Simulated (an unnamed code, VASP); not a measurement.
# In5Sb3As2: VASP beside the unnamed code

```xyz
10
Lattice="6.7472 0.0000 -0.1052 0.0000 5.4843 0.0000 -0.3813 0.0000 7.2721" Properties=species:S:1:pos:R:3 pbc="T T T"
In   -0.1822    0.0000    0.3660
In    2.3996    0.0000    1.8197
In    5.0932    0.0000    3.0819
In    0.8945    0.0000    4.8176
In    3.5949    0.0000    6.0843
Sb    1.5501    2.7421    3.3168
Sb    4.4420    2.7421    4.5763
Sb    3.1807    2.7421    0.3069
As    5.6208    2.7421    1.9447
As    0.3661    2.7421    5.9633
```

Alike in both runs: functional PBE; k mesh 4 × 4 × 4; occupations gaussian, width 0.1 eV; no spin polarisation.

The unnamed code relaxed the structure, and its values are those at the end. VASP's run is a single point on that final structure, the one shown.

|  | VASP | unnamed code |
| --- | --- | --- |
| version | VASP 6.6.1 | unnamed code |
| potentials or method | VASP PAW PBE potentials, release 64 (In_d, Sb, As) | scalar-relativistic, plane waves, PAW |
| plane-wave cutoff (eV) | 520 | 420 |
| valence electrons in the cell | 90 | 140 |

|  | VASP | unnamed code | unnamed code less VASP |
| --- | --- | --- | --- |
| gap on the k mesh at the Fermi level (eV) | none | none | - |
| pressure (GPa) | -0.1 | 0.0 | +0.02 |
| rms of the force components (eV/Å) | 0.011 | 0.012 | +0.0012 |

A gap of «none» marks a metal or a gap that the smearing closes. VASP's potentials hold 90 valence electrons a cell and the unnamed code's 140, so a difference there can come from the potentials and not from the codes.

Neither program's run includes spin-orbit coupling.

Run times:

- unnamed code: 5.1 min of wall time on 4 threads of an Arm Neoverse V1, started by `dft run input.yaml --threads 4 --pin off --max-ram 8192MiB --backend cpu --events-out ev --progress --plain --runs-dir out`.

Each run was timed once on a shared host, so it is rough. The unnamed code's time covers its whole relaxation, of 12 steps. The unnamed code was a development build.
